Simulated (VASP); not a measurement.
# KNb (P-6m2) in VASP: relaxation of cell and atoms with PBE

Aim: the relaxation of cell and atoms of KNb with PBE.

All numbers are computed with VASP 6.6.1; they aren't measurements. Logs are shortened: lines on timing, memory, paths and dates and some standing lists are left out, and cuts for length are marked.

## 1. The cell of the first run

Symmetry: P-6m2, No. 187, hexagonal system. Conventional cell: a = 2.968 Å, b = 2.968 Å, c = 6.652 Å, α = 90.00°, β = 90.00°, γ = 120.00°. K (site symmetry -6m2) has 6 K at 2.97 Å and 6 Nb at 3.74 Å within 3.9 Å. Within 3.9 Å of Nb (site symmetry -6m2) lie 6 Nb at 2.97 Å and 6 K at 3.74 Å.

## 2. Relaxation of cell and atoms, PBE

Contents of INCAR:

```
SYSTEM = KNb
PREC = Accurate
ENCUT = 600
EDIFF = 1E-7
ISMEAR = 0
SIGMA = 0.1
LREAL = .False.
LASPH = .True.
NELM = 80
ALGO = Fast
ISIF = 3
LWAVE = .False.
LCHARG = .False.
GGA = PE
IBRION = 2
NSW = 100
EDIFFG = -0.01
```

Contents of KPOINTS:

```
Automatic mesh
0
Gamma
  24 24 8
  0 0 0
```

Contents of POSCAR:

```
KNb
1.0
    2.9677846269      0.0000000000      0.0000000000
   -1.4838923135      2.5701768799      0.0000000000
    0.0000000000      0.0000000000      6.6517253492
K Nb
1 1
Direct
    0.0000000000      0.0000000000      0.0000000000
    0.6666666667      0.3333333333      0.5000000000
```

Potentials or basis: VASP PAW PBE potentials, release 64 (K_sv, Nb_sv).

The run is started by

```console
cat potpaw_PBE.64/K_sv/POTCAR potpaw_PBE.64/Nb_sv/POTCAR > POTCAR
mpirun -np 1 vasp_std > vasp.out
```

OUTCAR:

```text
SYSTEM = KNb
   PREC = Accurate
   ENCUT = 600
   EDIFF = 1E-7
   ISMEAR = 0
   LREAL = .False.
   LASPH = .True.
   NELM = 80
   ISIF = 3
   GGA = PE
   IBRION = 2
   NSW = 100
   EDIFFG = -0.01

 ion  position               nearest neighbor table
   1  0.000  0.000  0.000-
   2  0.667  0.333  0.500-

  LATTYP: Found a hexagonal cell.
 ALAT       =     2.9677846269
 C/A-ratio  =     2.2413099956

  Lattice vectors:

 A1 = (   2.9677846269,   0.0000000000,   0.0000000000)
 A2 = (  -1.4838923135,   2.5701768799,   0.0000000000)
 A3 = (   0.0000000000,   0.0000000000,   6.6517253492)

Analysis of symmetry for initial positions (statically):
=====================================================================
 Subroutine PRICEL returns:
 Original cell was already a primitive cell.

 Routine SETGRP: Setting up the symmetry group for a
 hexagonal supercell.

 Subroutine GETGRP returns: Found 12 space group operations
 (whereof 12 operations were pure point group operations)
 out of a pool of 24 trial point group operations.

The static configuration has the point symmetry D_3h.

Analysis of symmetry for dynamics (positions and initial velocities):
=====================================================================
 Subroutine PRICEL returns:
 Original cell was already a primitive cell.

 Routine SETGRP: Setting up the symmetry group for a
 hexagonal supercell.

 Subroutine GETGRP returns: Found 12 space group operations
 (whereof 12 operations were pure point group operations)
 out of a pool of 24 trial point group operations.

The dynamic configuration has the point symmetry D_3h.

 Subroutine INISYM returns: Found 12 space group operations
 (whereof 12 operations are pure point group operations),
 and found     1 'primitive' translations

----------------------------------------------------------------------------------------

                                     Primitive cell

  volume of cell :      50.7376

  direct lattice vectors                    reciprocal lattice vectors
     2.967784627  0.000000000  0.000000000     0.336951675  0.194539140  0.000000000
    -1.483892313  2.570176880  0.000000000     0.000000000  0.389078280  0.000000000
     0.000000000  0.000000000  6.651725349     0.000000000  0.000000000  0.150336935

  length of vectors
     2.967784627  2.967784627  6.651725349     0.389078280  0.389078280  0.150336935

  position of ions in fractional coordinates (direct lattice)
     0.000000000  0.000000000  0.000000000
     0.666666667  0.333333333  0.500000000

  ion indices of the primitive-cell ions
   primitive index   ion index
                 1           1
                 2           2

----------------------------------------------------------------------------------------

 KPOINTS: Automatic mesh

Automatic generation of k-mesh.
 Grid dimensions read from file:
 generate k-points for:   24   24    8

 Generating k-lattice:

  Cartesian coordinates                     Fractional coordinates (reciprocal lattice)
     0.014039653  0.008105798  0.000000000     0.041666667 -0.000000000  0.000000000
     0.000000000  0.016211595  0.000000000     0.000000000  0.041666667  0.000000000
     0.000000000  0.000000000  0.018792117     0.000000000  0.000000000  0.125000000

  Length of vectors
     0.016211595  0.016211595  0.018792117

  Shift w.r.t. Gamma in fractional coordinates (k-lattice)
     0.000000000  0.000000000  0.000000000

 Subroutine IBZKPT returns following result:
 ===========================================

 Found    305 irreducible k-points:

 Following reciprocal coordinates:
            Coordinates               Weight
  0.000000  0.000000  0.000000      1.000000
  0.041667 -0.000000  0.000000      6.000000
  0.083333  0.000000  0.000000      6.000000
  0.125000  0.000000  0.000000      6.000000
  0.166667  0.000000  0.000000      6.000000
  0.208333  0.000000  0.000000      6.000000
[... 16 lines left out ...]
  0.416667  0.041667  0.000000     12.000000
  0.458333  0.041667  0.000000     12.000000
 [... further k-points ...]
   k-points           NKPTS =    305   k-points in BZ     NKDIM =    305   number of bands    NBANDS=     15
   number of dos      NEDOS =    301   number of ions     NIONS =      2
   total plane-waves  NPLWV =  31104
   dimension x,y,z NGX =    24 NGY =   24 NGZ =   54
   dimension x,y,z NGXF=    48 NGYF=   48 NGZF=  108
   ions per type =               1   1
   NGX,Y,Z   is equivalent  to a cutoff of  13.44, 13.44, 13.50 a.u.
   NGXF,Y,Z  is equivalent  to a cutoff of  26.89, 26.89, 26.99 a.u.
 SYSTEM =  KNb
   PREC   = accura    normal or accurate (medium, high low for compatibility)
   ISTART =      0    job   : 0-new  1-cont  2-samecut
   ICHARG =      2    charge: 1-file 2-atom 10-const
   ISPIN  =      1    spin polarized calculation?
   LNONCOLLINEAR =      F non collinear calculations
   LSORBIT =      F    spin-orbit coupling
   LASPH  =      T    aspherical Exc in radial PAW
   ENCUT  =  600.0 eV  44.10 Ry    6.64 a.u.   5.93  5.93 13.29*2*pi/ulx,y,z
   NELM   =     80;   NELMIN=  2; NELMDL= -5     # of ELM steps
   EDIFF  = 0.1E-06   stopping-criterion for ELM
   LREAL  =      F    real-space projection
   EDIFFG = -.1E-01   stopping-criterion for IOM
   NSW    =    100    number of steps for IOM
   IBRION =      2    ionic relax: 0-MD 1-quasi-New 2-CG
   NFREE  =      1    steps in history (QN), initial steepest desc. (CG)
   ISIF   =      3    stress and relaxation
   ISYM   =      2    0-nonsym 1-usesym 2-fastsym
   POTIM  = 0.5000    time-step for ionic-motion
   TEBEG  =    0.0;   TEEND  =   0.0 temperature during run
   PSTRESS=    0.0 pullay stress
   NELECT =      22.0000    total number of electrons
   NUPDOWN=      -1.0000    fix difference up-down
   EMIN   =  10.00;   EMAX   =-10.00  energy-range for DOS
   EFERMI =   0.00;   METHOD = LEGACY
   ISMEAR =     0;   SIGMA  =   0.10  broadening in eV -4-tet -1-fermi 0-gaus
   EFERMI_NEDOS =   21; number of points for ismear=-14 and -15
   IALGO  =     68    algorithm
   IMIX   =      4    mixing-type and parameters
     AMIX     =   0.40;   BMIX     =  1.00
     AMIX_MAG =   1.60;   BMIX_MAG =  1.00
  volume/ion in A,a.u.               =      25.37       171.20
  Fermi-wavevector in a.u.,A,eV,Ry     =   1.239098  2.341557 20.889910  1.535365
  Thomas-Fermi vector in A             =   2.373596
   LORBIT       =      0    0 simple, 1 ext, 2 COOP (PROOUT), +10 PAW based schemes
   GGA     = PE    functional components
   LHFCALC =     F    Hartree Fock is set to
   AEXX    =    0.0000 exact exchange contribution
   IVDW    =     0    specifies the selected vdW correction
   LEPSILON=     F    determine dielectric tensor
   LRPA    =     F    only Hartree local field effects (RPA)
 conjugate gradient relaxation of ions
 non-spin polarized calculation
 RMM-DIIS sequential band-by-band and
 Gauss-broadening in eV      SIGMA  =   0.10
  energy-cutoff  :      600.00
  volume of cell :       50.74
 maximum number of plane-waves:      1714
 NGX is ok and might be reduce to    24

--------------------------------------- Ionic step        1  -------------------------------------------

 number of electron      22.0000000 magnetization

 Free energy of the ion-electron system (eV)
  ---------------------------------------------------
  ext. energy  EPLUGINS =         0.00000000
  ---------------------------------------------------
  free energy    TOTEN  =        -8.70630870 eV

  energy without entropy =       -8.69476761  energy(sigma->0) =       -8.70053815

------------------------ aborting loop because EDIFF is reached ----------------------------------------

  FORCE on cell =-STRESS in cart. coord.  units (eV):
  Direction    XX          YY          ZZ          XY          YZ          ZX
  --------------------------------------------------------------------------------------
  -------------------------------------------------------------------------------------
  Total        0.2788804      0.2788804      0.0149817     -0.0000000      0.0000000      0.0000000
  in kB        8.8064094      8.8064094      0.4730888     -0.0000000      0.0000000      0.0000000
  external PRESSURE =       6.0286359 kB  Pullay stress =       0.0000000 kB
[... 57 lines left out ...]
  energy  without entropy=       -8.6957237971  energy(sigma->0) =       -8.70171529

--------------------------------------- Ionic step        3  -------------------------------------------

 number of electron      22.0000000 magnetization

 Free energy of the ion-electron system (eV)
  ---------------------------------------------------
  ext. energy  EPLUGINS =         0.00000000
  ---------------------------------------------------
  free energy    TOTEN  =        -8.70780279 eV

  energy without entropy =       -8.69591547  energy(sigma->0) =       -8.70185913

 E-fermi :   5.2361     XC(G=0):  -9.8054

 val. band max:        5.2356066670   @ k =   0.4583   0.0417   0.3750
 cond. band min:       5.2369012098   @ k =   0.3750   0.1250   0.3750
 fundamental gap:      0.0012945428
 Fermi energy:         5.2360503669

 k-point     1 :       0.0000    0.0000    0.0000
  band No.  band energies     occupation
      1     -49.7107      2.00000
      2     -27.5338      2.00000
      3     -25.8310      2.00000
      4     -25.1939      2.00000
      5     -25.1939      2.00000
      6     -10.6993      2.00000
      7      -9.8587      2.00000
      8      -9.8587      2.00000
      9       0.6444      2.00000
     10       3.2525      2.00000
     11       5.3086      0.30488
     12       5.8270      0.00000
     13       5.8270      0.00000
     14       6.5738      0.00000
     15       8.2129      0.00000
[... 397 lines left out ...]
 k-point    24 :       0.4583    0.0417    0.0000
  band No.  band energies     occupation
      1     -49.5869      2.00000
      2     -27.0339      2.00000
      3     -26.0575      2.00000
      4     -25.6993      2.00000
      5     -25.4075      2.00000
      6     -12.0977      2.00000
      7     -10.3748      2.00000
      8     -10.2024      2.00000
      9       2.6403      2.00000
     10       3.6706      2.00000
     11       5.5230      0.00005
     12       6.5377      0.00000
     13       6.7836      0.00000
     14       7.3141      0.00000
     15       7.5513      0.00000

 [... further k-points ...]

------------------------ aborting loop because EDIFF is reached ----------------------------------------

  FORCE on cell =-STRESS in cart. coord.  units (eV):
  Direction    XX          YY          ZZ          XY          YZ          ZX
  --------------------------------------------------------------------------------------
  -------------------------------------------------------------------------------------
  Total       -0.0023720     -0.0023720     -0.0065178      0.0000000      0.0000000      0.0000000
  in kB       -0.0740818     -0.0740818     -0.2035638      0.0000000      0.0000000      0.0000000
  external PRESSURE =      -0.1172424 kB  Pullay stress =       0.0000000 kB
[... 17 lines left out ...]
  FREE ENERGIE OF THE ION-ELECTRON SYSTEM (eV)
  ---------------------------------------------------
  free  energy   TOTEN  =        -8.7078027855 eV

  energy  without entropy=       -8.6959154664  energy(sigma->0) =       -8.70185913

 reached required accuracy - stopping structural energy minimisation
```

Wall time 14 min (1 thread of Intel Xeon Platinum 8559C (Emerald Rapids), shared host); peak memory 0.44 GiB.

What came out:

* Free energy: -8.7078 eV
* Relaxed volume: 25.65 Å³/atom
* Relaxed cell: a = 2.984 Å, b = 2.984 Å, c = 6.654 Å, α = 90.00°, β = 90.00°, γ = 120.00°
* Space group after relaxing (to 0.1 Å): P-6m2 (No. 187)
* Energy gained by relaxing: 0.7 meV/atom
* Ionic steps: 3
* Pressure after relaxing: 0.0 GPa
* Band gap on the k mesh: zero (bands 11 and 12 overlap by 1.10 eV)

The path:
```
step  energy change (eV)  largest force (eV/Å)  pressure (GPa)  volume (Å³)
   1              0.0000                0.0000            0.60        50.74
   2             -0.0014                0.0000           -0.15        51.44
   3             -0.0015                0.0000           -0.01        51.30
```

Final structure:
```
K Nb
1.0
     2.98373    0.00000    0.00000
    -1.49186    2.58398    0.00000
     0.00000    0.00000    6.65364
K Nb
1 1
Direct
  0.00000 0.00000 0.00000
  0.66667 0.33333 0.50000
```
